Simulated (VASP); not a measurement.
Set up this calculation in VASP 6.6.1, as the native input.

| Item | Value |
| --- | --- |
| Task | single point |
| Functional | PBEsol |
| Dispersion | D3(BJ) |
| Potentials or basis | VASP PAW PBE potentials, release 64 (As_d) |
| Cutoff | 400 eV |
| k mesh | 12 × 12 × 1 |
| Occupations | gaussian, width 0.03 eV |
| Spin | no spin polarisation |
| Dipole correction | yes |
| Further INCAR settings | ALGO = Normal; EDIFF = 1e-06; NBANDS = 22; NELMDL = -8 |

The structure of As lies in POSCAR:

```
As
1.0
    3.5185785289      0.0000000000      0.0000000000
   -1.7592892644      3.0471783912      0.0000000000
    0.0000000000      0.0000000000     26.6000000028
As
2
Direct
    0.3333333333      0.6666666667      0.2632404942
    0.6666666667      0.3333333333      0.3157068741
```

One way to write it, as run:

INCAR

```
ALGO     = Normal         # electronic algorithm
DIPOL    = 0.5 0.5 0.289
EDIFF    = 1E-6           # SCF threshold, eV
ENCUT    = 400            # plane-wave cutoff, eV
GGA      = PS             # functional
GGA_COMPAT= F            
IDIPOL   = 3            
ISIF     = 2              # what is computed and relaxed
ISMEAR   = 0              # smearing method
IVDW     = 12             # dispersion correction
LASPH    = T              # aspherical terms in the spheres
LCHARG   = F              # write CHGCAR
LDIPOL   = T            
LREAL    = F              # projectors in reciprocal space
LWAVE    = F              # write WAVECAR
NBANDS   = 22             # bands
NELM     = 120            # most SCF steps
NELMDL   = -8           
PREC     = Accurate       # precision mode
SIGMA    = 0.03           # smearing width, eV
```

KPOINTS

```
k-points
0
Gamma
  12 12 1
```

Potentials or basis: VASP PAW PBE potentials, release 64 (As_d).

Launch:

```console
$ cat potpaw_PBE.64/As_d/POTCAR > POTCAR
$ mpirun -np 1 vasp_std > vasp.out
```

Results of the run:

```yaml
Largest_force: 0.019 eV/Å
Band_gap_on_the_k_mesh: 1.41 eV (least direct gap 2.16 eV)
Dispersion_energy_per_atom: -0.162 eV
```

Caveat: the PAW data sets were made with another functional, which shifts forces and pressure a little.

Wall time 100 s on 1 thread of Intel(R) Xeon(R) Platinum 8259CL CPU @ 2.50GHz (Skylake/Cascade Lake), with other jobs on the host, peak memory 0.33 GiB.
